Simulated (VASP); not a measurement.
# Si (Fd-3m) in VASP: single point with LDA

Aim: the single point of Si with LDA.

Program: VASP 6.6.1. These are calculated values, not measurements. Logs are shortened: lines on timing, memory, paths and dates and some standing lists are left out, and cuts for length are marked.

### 1 The cell of the first run

It takes space group Fd-3m (No. 227, cubic). Conventional cell: a = 5.402 Å, b = 5.402 Å, c = 5.402 Å, α = 90.00°, β = 90.00°, γ = 90.00°. Si (site symmetry -43m) has 4 Si at 2.34 Å within 3.1 Å.

### 2 Single point, LDA

INCAR reads:

```
SYSTEM = Si
ALGO = Normal
EDIFF = 1E-6
ENCUT = 500
GGA = CA
GGA_COMPAT = .FALSE.
ISIF = 2
ISMEAR = 0
LASPH = .TRUE.
LCHARG = .FALSE.
LREAL = .FALSE.
LWAVE = .FALSE.
NBANDS = 11
NELM = 120
PREC = Accurate
SIGMA = 0.02
```

KPOINTS reads:

```
k-points
0
G
  12 12 12
  0 0 0
```

POSCAR reads:

```
Si
1.0
    0.0000000000      2.7009711377      2.7009711377
    2.7009711377      0.0000000000      2.7009711377
    2.7009711377      2.7009711377      0.0000000000
Si
2
Direct
    0.7500000000      0.7500000000      0.7500000000
    0.5000000000      0.5000000000      0.5000000000
```

Potentials or basis: VASP PAW LDA potentials, release 64 (Si).

Launch:

```console
> cat potpaw_LDA.64/Si/POTCAR > POTCAR
> mpirun -np 1 vasp_std > vasp.out
```

OUTCAR:

```text
SYSTEM = Si
   EDIFF = 1E-6
   ENCUT = 500
   GGA = CA
   ISIF = 2
   ISMEAR = 0
   LASPH = .TRUE.
   LREAL = .FALSE.
   NELM = 120
   PREC = Accurate

 ion  position               nearest neighbor table
   1  0.750  0.750  0.750-   2 2.34   2 2.34   2 2.34   2 2.34
   2  0.500  0.500  0.500-   1 2.34   1 2.34   1 2.34   1 2.34

  LATTYP: Found a face centered cubic cell.
 ALAT       =     5.4019422754

  Lattice vectors:

 A1 = (   0.0000000000,   2.7009711377,   2.7009711377)
 A2 = (   2.7009711377,   0.0000000000,   2.7009711377)
 A3 = (   2.7009711377,   2.7009711377,   0.0000000000)

Analysis of symmetry for initial positions (statically):
=====================================================================
 Subroutine PRICEL returns:
 Original cell was already a primitive cell.

 Routine SETGRP: Setting up the symmetry group for a
 face centered cubic supercell.

 Subroutine GETGRP returns: Found 48 space group operations
 (whereof 24 operations were pure point group operations)
 out of a pool of 48 trial point group operations.

The static configuration has the point symmetry T_d .
 The point group associated with its full space group is O_h .

Analysis of symmetry for dynamics (positions and initial velocities):
=====================================================================
 Subroutine PRICEL returns:
 Original cell was already a primitive cell.

 Routine SETGRP: Setting up the symmetry group for a
 face centered cubic supercell.

 Subroutine GETGRP returns: Found 48 space group operations
 (whereof 24 operations were pure point group operations)
 out of a pool of 48 trial point group operations.

The dynamic configuration has the point symmetry T_d .
 The point group associated with its full space group is O_h .

 Subroutine INISYM returns: Found 48 space group operations
 (whereof 24 operations are pure point group operations),
 and found     1 'primitive' translations

----------------------------------------------------------------------------------------

                                     Primitive cell

  volume of cell :      39.4085

  direct lattice vectors                    reciprocal lattice vectors
     0.000000000  2.700971138  2.700971138    -0.185118602  0.185118602  0.185118602
     2.700971138  0.000000000  2.700971138     0.185118602 -0.185118602  0.185118602
     2.700971138  2.700971138  0.000000000     0.185118602  0.185118602 -0.185118602

  length of vectors
     3.819750015  3.819750015  3.819750015     0.320634823  0.320634823  0.320634823

  position of ions in fractional coordinates (direct lattice)
     0.750000000  0.750000000  0.750000000
     0.500000000  0.500000000  0.500000000

  ion indices of the primitive-cell ions
   primitive index   ion index
                 1           1
                 2           2

----------------------------------------------------------------------------------------

 KPOINTS: k-points

Automatic generation of k-mesh.
 Grid dimensions read from file:
 generate k-points for:   12   12   12

 Generating k-lattice:

  Cartesian coordinates                     Fractional coordinates (reciprocal lattice)
    -0.015426550  0.015426550  0.015426550     0.083333333  0.000000000  0.000000000
     0.015426550 -0.015426550  0.015426550     0.000000000  0.083333333  0.000000000
     0.015426550  0.015426550 -0.015426550     0.000000000  0.000000000  0.083333333

  Length of vectors
     0.026719569  0.026719569  0.026719569

  Shift w.r.t. Gamma in fractional coordinates (k-lattice)
     0.000000000  0.000000000  0.000000000

 Subroutine IBZKPT returns following result:
 ===========================================

 Found     72 irreducible k-points:

 Following reciprocal coordinates:
            Coordinates               Weight
  0.000000  0.000000  0.000000      1.000000
  0.083333  0.000000  0.000000      8.000000
  0.166667  0.000000  0.000000      8.000000
  0.250000  0.000000  0.000000      8.000000
  0.333333  0.000000  0.000000      8.000000
  0.416667  0.000000  0.000000      8.000000
[... 16 lines left out ...]
  0.500000  0.166667  0.000000     24.000000
 -0.416667  0.166667  0.000000     24.000000
 [... further k-points ...]
   k-points           NKPTS =     72   k-points in BZ     NKDIM =     72   number of bands    NBANDS=     11
   number of dos      NEDOS =    301   number of ions     NIONS =      2
   total plane-waves  NPLWV =  21952
   dimension x,y,z NGX =    28 NGY =   28 NGZ =   28
   dimension x,y,z NGXF=    56 NGYF=   56 NGZF=   56
   ions per type =               2
   NGX,Y,Z   is equivalent  to a cutoff of  12.19, 12.19, 12.19 a.u.
   NGXF,Y,Z  is equivalent  to a cutoff of  24.37, 24.37, 24.37 a.u.
 SYSTEM =  Si
   PREC   = accura    normal or accurate (medium, high low for compatibility)
   ISTART =      0    job   : 0-new  1-cont  2-samecut
   ICHARG =      2    charge: 1-file 2-atom 10-const
   ISPIN  =      1    spin polarized calculation?
   LNONCOLLINEAR =      F non collinear calculations
   LSORBIT =      F    spin-orbit coupling
   LASPH  =      T    aspherical Exc in radial PAW
   ENCUT  =  500.0 eV  36.75 Ry    6.06 a.u.   6.96  6.96  6.96*2*pi/ulx,y,z
   NELM   =    120;   NELMIN=  2; NELMDL= -5     # of ELM steps
   EDIFF  = 0.1E-05   stopping-criterion for ELM
   LREAL  =      F    real-space projection
   EDIFFG = 0.1E-04   stopping-criterion for IOM
   NSW    =      0    number of steps for IOM
   IBRION =     -1    ionic relax: 0-MD 1-quasi-New 2-CG
   NFREE  =      0    steps in history (QN), initial steepest desc. (CG)
   ISIF   =      2    stress and relaxation
   ISYM   =      2    0-nonsym 1-usesym 2-fastsym
   POTIM  = 0.5000    time-step for ionic-motion
   TEBEG  =    0.0;   TEEND  =   0.0 temperature during run
   PSTRESS=    0.0 pullay stress
   NELECT =       8.0000    total number of electrons
   NUPDOWN=      -1.0000    fix difference up-down
   EMIN   =  10.00;   EMAX   =-10.00  energy-range for DOS
   EFERMI =   0.00;   METHOD = LEGACY
   ISMEAR =     0;   SIGMA  =   0.02  broadening in eV -4-tet -1-fermi 0-gaus
   EFERMI_NEDOS =   21; number of points for ismear=-14 and -15
   IALGO  =     38    algorithm
   IMIX   =      4    mixing-type and parameters
     AMIX     =   0.40;   BMIX     =  1.00
     AMIX_MAG =   1.60;   BMIX_MAG =  1.00
  volume/ion in A,a.u.               =      19.70       132.97
  Fermi-wavevector in a.u.,A,eV,Ry     =   0.962147  1.818195 12.595285  0.925727
  Thomas-Fermi vector in A             =   2.091581
   LORBIT       =      0    0 simple, 1 ext, 2 COOP (PROOUT), +10 PAW based schemes
   GGA     = CA    functional components
   LHFCALC =     F    Hartree Fock is set to
   AEXX    =    0.0000 exact exchange contribution
   IVDW    =     0    specifies the selected vdW correction
   LEPSILON=     F    determine dielectric tensor
   LRPA    =     F    only Hartree local field effects (RPA)
 non-spin polarized calculation
 Gauss-broadening in eV      SIGMA  =   0.02
  energy-cutoff  :      500.00
  volume of cell :       39.41
 maximum number of plane-waves:      1018
   NGX = 13   NGY = 13   NGZ = 13

 number of electron       8.0000001 magnetization

 Free energy of the ion-electron system (eV)
  ---------------------------------------------------
  ext. energy  EPLUGINS =         0.00000000
  ---------------------------------------------------
  free energy    TOTEN  =       -11.91970220 eV

  energy without entropy =      -11.91970220  energy(sigma->0) =      -11.91970220

 E-fermi :   6.0934     XC(G=0):  -9.6658

 val. band max:        5.9332035092   @ k =   0.0000   0.0000   0.0000
 cond. band min:       6.3752304507   @ k =   0.4167   0.4167   0.0000
 fundamental gap:      0.4420269414
 Fermi energy:         6.0934145199

 k-point     1 :       0.0000    0.0000    0.0000
  band No.  band energies     occupation
      1      -6.1334      2.00000
      2       5.9332      2.00000
      3       5.9332      2.00000
      4       5.9332      2.00000
      5       8.4642      0.00000
      6       8.4642      0.00000
      7       8.4642      0.00000
      8       9.3255      0.00000
      9      13.6693      0.00000
     10      13.6693      0.00000
     11      13.6788      0.00000

 k-point     2 :       0.0833    0.0000    0.0000
  band No.  band energies     occupation
      1      -6.0411      2.00000
      2       5.0643      2.00000
      3       5.7866      2.00000
      4       5.7866      2.00000
      5       8.5101      0.00000
      6       8.6792      0.00000
      7       8.6792      0.00000
      8       9.9809      0.00000
      9      13.3829      0.00000
     10      13.3829      0.00000
     11      14.0780      0.00000

 k-point     3 :       0.1667    0.0000    0.0000
  band No.  band energies     occupation
      1      -5.7670      2.00000
      2       3.5254      2.00000
      3       5.4758      2.00000
      4       5.4758      2.00000
      5       8.2467      0.00000
      6       9.1191      0.00000
      7       9.1191      0.00000
      8      11.3902      0.00000
      9      12.9965      0.00000
     10      12.9965      0.00000
     11      14.8476      0.00000

 k-point     4 :       0.2500    0.0000    0.0000
  band No.  band energies     occupation
      1      -5.3218      2.00000
      2       1.9614      2.00000
      3       5.1640      2.00000
      4       5.1640      2.00000
      5       7.9172      0.00000
      6       9.4091      0.00000
      7       9.4091      0.00000
      8      12.8285      0.00000
      9      13.1030      0.00000
     10      13.1030      0.00000
     11      14.7635      0.00000
[... 239 lines left out ...]
 k-point    22 :       0.4167    0.1667    0.0000
  band No.  band energies     occupation
      1      -4.1959      2.00000
      2       0.2076      2.00000
      3       3.4574      2.00000
      4       4.0759      2.00000
      5       7.8565      0.00000
      6      10.1634      0.00000
      7      10.8007      0.00000
      8      10.9222      0.00000
      9      15.7176      0.00000
     10      16.1365      0.00000
     11      16.7641      0.00000

 k-point    23 :       0.5000    0.1667    0.0000
  band No.  band energies     occupation
      1      -3.5975      2.00000
      2      -0.7467      2.00000
      3       3.1070      2.00000
      4       4.1323      2.00000
      5       7.8888      0.00000
      6      10.0078      0.00000
      7      10.5201      0.00000
      8      12.3087      0.00000
      9      15.2528      0.00000
     10      16.4134      0.00000
     11      17.6660      0.00000

 k-point    24 :      -0.4167    0.1667    0.0000
  band No.  band energies     occupation
      1      -3.4789      2.00000
      2      -0.9115      2.00000
      3       2.8879      2.00000
      4       4.3205      2.00000
      5       8.0416      0.00000
      6       9.9521      0.00000
      7      10.2904      0.00000
      8      13.8668      0.00000
      9      14.4242      0.00000
     10      14.7072      0.00000
     11      17.0302      0.00000

 [... further k-points ...]
[... 5 lines left out ...]
  --------------------------------------------------------------------------------------
  -------------------------------------------------------------------------------------
  Total        0.0115501      0.0115501      0.0115501      0.0000000      0.0000000     -0.0000000
  in kB        0.4695747      0.4695747      0.4695747      0.0000000      0.0000000     -0.0000000
  external PRESSURE =       0.4695747 kB  Pullay stress =       0.0000000 kB

 VOLUME and BASIS-vectors are now :
 -----------------------------------------------------------------------------
  energy-cutoff  :      500.00
  volume of cell :       39.41
      direct lattice vectors                 reciprocal lattice vectors
     0.000000000  2.700971138  2.700971138    -0.185118602  0.185118602  0.185118602
     2.700971138  0.000000000  2.700971138     0.185118602 -0.185118602  0.185118602
     2.700971138  2.700971138  0.000000000     0.185118602  0.185118602 -0.185118602

 POSITION                                       TOTAL-FORCE (eV/Angst)
 -----------------------------------------------------------------------------------
      4.05146      4.05146      4.05146         0.000000     -0.000000      0.000000
      2.70097      2.70097      2.70097        -0.000000      0.000000     -0.000000
 -----------------------------------------------------------------------------------
    total drift:                               -0.000000      0.000000     -0.000000

  FREE ENERGIE OF THE ION-ELECTRON SYSTEM (eV)
  ---------------------------------------------------
  free  energy   TOTEN  =       -11.9197021959 eV

  energy  without entropy=      -11.9197021959  energy(sigma->0) =      -11.91970220
```

It took 18 s on 1 thread of Intel Xeon 8481C, shared host; peak memory 0.14 GiB.

What came out:

* Free energy: -11.9197 eV
* Pressure: 0.0 GPa
* Band gap on the k mesh: 0.44 eV (least direct gap 2.53 eV)

Levels at points of the mesh, in eV from the valence-band top:
```tsv
k point	band 1	band 2	band 3	band 4	band 5	band 6	band 7	band 8	band 9
(0.00, 0.00, 0.00)	-12.07	0.00	0.00	0.00	2.53	2.53	2.53	3.39	7.74
(0.50, 0.00, 0.00)	-9.69	-7.07	-1.21	-1.21	1.49	3.29	3.29	7.54	10.56
(0.50, 0.50, 0.00)	-7.87	-7.87	-2.89	-2.89	0.57	0.57	10.11	10.11	10.97
```
